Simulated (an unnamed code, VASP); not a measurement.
**ZrCu14: VASP beside the unnamed code**

```
CELL_PARAMETERS angstrom
3.84886 2.22214 0.00000
-3.84886 2.22214 0.00000
0.00000 0.00000 20.38026
ATOMIC_POSITIONS crystal
Cu 0.00000 0.00000 0.28927
Cu 0.33333 0.66667 0.29005
Cu 0.66667 0.33333 0.29005
Cu 0.33321 0.00000 0.39194
Cu 0.66679 0.66679 0.39194
Cu 0.00000 0.33321 0.39194
Cu 0.66562 0.00000 0.49460
Cu 0.00000 0.66562 0.49460
Cu 0.33438 0.33438 0.49460
Cu 0.33333 0.66667 0.59808
Cu 0.66667 0.33333 0.59808
Cu 0.34490 0.00000 0.72004
Cu 0.65510 0.65510 0.72004
Cu 0.00000 0.34490 0.72004
Zr 0.00000 0.00000 0.61472
```

Alike in both runs: functional PBE; k mesh 9 × 9 × 1; occupations methfessel-paxton of order 1, width 0.1 eV; no spin polarisation.

The unnamed code relaxed the structure, and its values are those at the end. VASP's run is a single point on that final structure, the one shown.

|  | VASP | unnamed code |
| --- | --- | --- |
| version | VASP 6.6.1 | unnamed code |
| potentials or method | VASP PAW PBE potentials, release 64 (Cu, Zr_sv) | scalar-relativistic, plane waves, PAW |
| plane-wave cutoff (eV) | 520 | 600 |
| valence electrons in the cell | 166 | 278 |

|  | VASP | unnamed code | unnamed code less VASP |
| --- | --- | --- | --- |
| gap on the k mesh at the Fermi level (eV) | none | none | - |
| rms of the force components (eV/Å) | 0.009 | 0.002 | -0.0072 |

A gap of «none» marks a metal or a gap that the smearing closes. VASP's potentials hold 166 valence electrons a cell and the unnamed code's 278, so a difference there can come from the potentials and not from the codes. The unnamed code's warnings: vacuum density over bound, xc potential rough in thin density.

How long it took:

|  | VASP | unnamed code |
| --- | --- | --- |
| wall time | not given | 104 s |
| run on | 1 core | 4 threads |
| processor | Intel Xeon 8259CL | Intel Xeon 6975P-C (Granite Rapids) |
| launch command | `mpirun -np 1 vasp_std > vasp.out` | `dft run input.yaml --threads 4 --pin off --max-ram 10240MiB --backend cpu --events-out ev --progress --plain --runs-dir out` |

Each run was timed once on a shared host, so it is rough. The unnamed code's time covers its whole relaxation, of 5 steps. The unnamed code was a development build.
